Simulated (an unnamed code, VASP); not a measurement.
**Al3GaN4: VASP beside the unnamed code**

File POSCAR:

```
Al3GaN4
1.0
    4.5772867843      0.0000000000      0.0000000000
    0.0000000000      4.5772867843      0.0000000000
    0.0000000000      0.0000000000      4.5772867843
Al Ga N
3 1 4
Direct
    0.5000000000      0.5000000000      0.0000000000
    0.5000000000      0.0000000000      0.5000000000
    0.0000000000      0.5000000000      0.5000000000
    0.0000000000      0.0000000000      0.0000000000
    0.7444581602      0.7444581602      0.2555418398
    0.7444581602      0.2555418398      0.7444581602
    0.2555418398      0.7444581602      0.7444581602
    0.2555418398      0.2555418398      0.2555418398
```

INCAR.step1

```
SYSTEM = Al3GaN4
PREC = Accurate
ENCUT = 520
ISMEAR = 0
SIGMA = 0.05
LREAL = .FALSE.
LASPH = .TRUE.
NELM = 100
NBANDS = 31
GGA = PE
ALGO = Normal
EDIFF = 1E-4
LWAVE = .TRUE.
LCHARG = .FALSE.
```

Contents of INCAR.step2:

```
SYSTEM = Al3GaN4
PREC = Accurate
ENCUT = 520
EDIFF = 1E-7
ISMEAR = 0
SIGMA = 0.05
LREAL = .FALSE.
LASPH = .TRUE.
NELM = 100
ALGO = Normal
ISIF = 2
LWAVE = .FALSE.
LCHARG = .FALSE.
METAGGA = R2SCAN
LMIXTAU = .TRUE.
NBANDS = 31
ISTART = 1
```

The input KPOINTS:

```
Automatic mesh
0
G
  6 6 6
  0 0 0
```

Input for the unnamed code:

```yaml
crystal:
  lattice:
    - [4.5772867843, 0.0, 0.0]
    - [0.0, 4.5772867843, 0.0]
    - [0.0, 0.0, 4.5772867843]
  atoms:
    - { symbol: Al, position: [0.5, 0.5, 0.0] }
    - { symbol: Al, position: [0.5, 0.0, 0.5] }
    - { symbol: Al, position: [0.0, 0.5, 0.5] }
    - { symbol: Ga, position: [0.0, 0.0, 0.0] }
    - { symbol: "N", position: [0.7444581602, 0.7444581602, 0.2555418398] }
    - { symbol: "N", position: [0.7444581602, 0.2555418398, 0.7444581602] }
    - { symbol: "N", position: [0.2555418398, 0.7444581602, 0.7444581602] }
    - { symbol: "N", position: [0.2555418398, 0.2555418398, 0.2555418398] }
basis:
  ecutwfc: 500
kpoints:
  mp_grid: { grid: [6, 6, 6] }
hamiltonian:
  xc: r2scan
scf:
  occupations: { method: gaussian, width: 0.05 }
output:
  forces: true
  stress: true
  eigenvalues: true
```

Change from the starting cell: strain +0.040 along x and y, +0.040 along z, atoms carried along.

Alike in both runs: task single point; functional r2SCAN; k mesh 6 × 6 × 6; occupations gaussian, width 0.05 eV; no spin polarisation.

```csv
,VASP,unnamed code
version,VASP 6.6.1,unnamed code
potentials or method,"VASP PAW PBE potentials, release 64 (Al, Ga_d, N)","scalar-relativistic, plane waves, PAW"
plane-wave cutoff (eV),520,500
valence electrons in the cell,42,42
```

|  | VASP | unnamed code | unnamed code less VASP |
| --- | --- | --- | --- |
| gap on the k mesh at the Fermi level (eV) | 3.13 | 3.11 | -0.019 |
| least direct gap on the mesh (eV) | 3.13 | 3.11 | -0.019 |
| pressure (GPa) | -19.4 | -19.3 | +0.11 |
| rms of the force components (eV/Å) | 0.026 | 0.002 | -0.0242 |

VASP's potentials were made for PBE, not for r2SCAN. Atom by atom the forces differ by 0.024 eV/Å (rms over components). With one functional, cell and mesh, what is left measures potentials, basis and numerics.

Run times:

- unnamed code: 7.6 s of wall time on 2 threads of an Arm Neoverse V1, started by `dft run input.yaml --threads 2 --pin off --max-ram 5120MiB --backend cpu --events-out ev --progress --plain --runs-dir out`.

Each run was timed once on a host shared with other jobs, which can slow it. A time includes anything else that the run computed. The unnamed code was a development build.
